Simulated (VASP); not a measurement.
Set up this calculation in VASP 6.6.1, as the native input.

```
Task                   : single point
Functional             : LDA
Potentials or basis    : VASP PAW LDA potentials, release 64 (Sn_d, O)
Cutoff                 : 600 eV
k mesh                 : 4 × 4 × 6
Occupations            : gaussian, width 0.1 eV
Spin                   : no spin polarisation
Dipole correction      : no
Further INCAR settings : ALGO = Normal; EDIFF = 1e-06; NBANDS = 35
```

The structure of SnO2 lies in POSCAR:

```
SnO2
1.0
    4.7700000000      0.0000000000      0.0000000000
    0.0000000000      4.7700000000      0.0000000000
    0.0000000000      0.0000000000      3.2100000000
Sn O
2 4
Direct
    0.0000000000      0.0000000000      0.0000000000
    0.5000000000      0.5000000000      0.5000000000
    0.3070000000      0.3070000000      0.0000000000
    0.6930000000      0.6930000000      0.0000000000
    0.1930000000      0.8070000000      0.5000000000
    0.8070000000      0.1930000000      0.5000000000
```

These files were run (other wordings do the same):

INCAR

```
ALGO     = Normal         # electronic algorithm
EDIFF    = 1E-6           # SCF threshold, eV
ENCUT    = 600            # plane-wave cutoff, eV
GGA_COMPAT= False        
ISIF     = 2              # what is computed and relaxed
ISMEAR   = 0              # smearing method
LASPH    = True           # aspherical terms in the spheres
LCHARG   = True           # write CHGCAR
LELF     = True           # ELF
LREAL    = False          # projectors in reciprocal space
LVHAR    = True         
LWAVE    = False          # write WAVECAR
NBANDS   = 35             # bands
NELM     = 120            # most SCF steps
PREC     = Accurate       # precision mode
SIGMA    = 0.1            # smearing width, eV
```

KPOINTS

```
k-points
0
Gamma
  4 4 6
```

Potentials or basis: VASP PAW LDA potentials, release 64 (Sn_d, O).

Command:

```bash
$ cat potpaw_LDA.64/Sn_d/POTCAR potpaw_LDA.64/O/POTCAR > POTCAR
$ mpirun -np 1 vasp_std > vasp.out
```

Results of the run:

```yaml
Pressure: -4.2 GPa
Largest_force: 0.079 eV/Å
Band_gap_on_the_k_mesh: 0.92 eV
```

Caveat: the cell stands under tension; spin-orbit coupling is left out, which moves the levels of the heavy elements.

Wall time 76 s on 1 thread of Intel(R) Xeon(R) Processor (Emerald Rapids), with other jobs on the host, peak memory 0.2 GiB.
